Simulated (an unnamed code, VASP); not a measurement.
**Two plane-wave programs on Si3Ge**

```xyz
4
Lattice="4.0650 0.0000 0.0000 0.0000 4.0650 0.0000 0.0000 0.0000 5.2971" Properties=species:S:1:pos:R:3 pbc="T T T"
Si    2.0325    0.0000    4.0017
Si    2.0325    2.0325    0.0000
Si    0.0000    2.0325    1.2954
Ge    0.0000    0.0000    2.6485
```

Change from the starting cell: epitaxial_xy strain +4.5%.

Alike in both runs: task single point; functional HSE06; k mesh 4 × 4 × 4; occupations fermi-dirac, width 0.02 eV; no spin polarisation.

|  | VASP | unnamed code |
| --- | --- | --- |
| version | VASP 6.6.1 | unnamed code |
| potentials or method | VASP PAW PBE potentials, release 64 (Si, Ge_d) | plane waves, PAW |
| plane-wave cutoff (eV) | 520 | 420 |
| valence electrons in the cell | 26 | 26 |

VASP gave:

| Item | Value |
| --- | --- |
| pressure (GPa) | -4.7 |
| traceless stress, the component that is largest in VASP (GPa) | 4.06 |
| rms of the force components (eV/Å) | 0.016 |

What did the unnamed code give for the same quantities?

Pressure (GPa): -4.5; traceless stress, the component that is largest in VASP (GPa): 4.02; rms of the force components (eV/Å): 0.013.

Atom by atom the forces differ by 0.002 eV/Å (rms over components). The unnamed code's warnings: stress exchange threshold loose, stress scf threshold loose.

Cost of the runs:

- unnamed code: 74 s of wall time on 4 threads of an Arm Neoverse N1, started by `dft run input.yaml --threads 4 --pin off --max-ram 3686MiB --backend cpu --events-out ev --progress --plain --runs-dir out`.

Each time is that of a single run on a shared host, so it is rough. A run may also have computed things that aren't shown. The unnamed code was a development build. These times show the scale of the cost.
